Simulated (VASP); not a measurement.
Wanted: the native input for a VASP 6.6.1 run.

| Property | Result |
| --- | --- |
| Task | single point |
| Functional | HSE06 |
| Potentials or basis | VASP PAW PBE potentials, release 64 (In_d) |
| Cutoff | 400 eV |
| k mesh | 8 × 8 × 8 |
| Occupations | gaussian, width 0.05 eV |
| Spin | no spin polarisation |
| Dipole correction | no |
| Grid for exact exchange (PRECFOCK) | Normal |
| Further INCAR settings | ALGO = Normal; EDIFF = 1e-06; NBANDS = 12 |
| Share of exact exchange | 0.25 |
| Screening parameter | 0.2079 1/Å |

Crystal: In.

```xyz
1
Lattice="-1.9062 1.9062 1.9062 1.9062 -1.9062 1.9062 1.9062 1.9062 -1.9062" Properties=species:S:1:pos:R:3 pbc="T T T"
In    0.0000    0.0000    0.0000
```

This isn't the form of In at room conditions, which is tetragonal.

One way to write it, as run:

POSCAR

```
In
1.0
   -1.9061989848      1.9061989848      1.9061989848
    1.9061989848     -1.9061989848      1.9061989848
    1.9061989848      1.9061989848     -1.9061989848
In
1
Direct
    0.0000000000      0.0000000000      0.0000000000
```

INCAR.step1

```
SYSTEM = In
ALGO = Normal ; EDIFF = 1E-5
ENCUT = 400 ; GGA = PE
GGA_COMPAT = .False. ; ISIF = 2
ISMEAR = 0 ; LASPH = .True.
LCHARG = .False. ; LREAL = .False.
LWAVE = .True. ; NBANDS = 12
NELM = 120 ; PREC = Accurate
SIGMA = 0.05
```

INCAR.step2

```
SYSTEM = In
ALGO = Normal ; EDIFF = 1E-6
ENCUT = 400 ; GGA = PE
GGA_COMPAT = .False. ; HFSCREEN = 0.2079
ISIF = 2 ; ISMEAR = 0
ISTART = 1 ; LASPH = .True.
LCHARG = .False. ; LHFCALC = .True.
LREAL = .False. ; LWAVE = .False.
NBANDS = 12 ; NELM = 120
PREC = Accurate ; PRECFOCK = Normal
SIGMA = 0.05
```

KPOINTS

```
k-points
0
Gamma
  8 8 8
  0 0 0
```

Potentials or basis: VASP PAW PBE potentials, release 64 (In_d).

Command:

```console
$ cat potpaw_PBE.64/In_d/POTCAR > POTCAR
$ cp INCAR.step1 INCAR
$ mpirun -np 1 vasp_std > vasp.out
$ cp INCAR.step2 INCAR
$ mpirun -np 1 vasp_std > vasp.out
```

Results of the run:

```
Pressure               : -1.2 GPa
Band gap on the k mesh : zero (an odd number of electrons rules out a gap without spin polarisation)
```

Caveat: the PAW data sets were made with another functional, which shifts forces and pressure a little; spin-orbit coupling is left out, which moves the levels of the heavy elements.

Run time: 42 min on 1 thread of Intel Xeon 8259CL (shared host), peak memory 0.25 GiB.
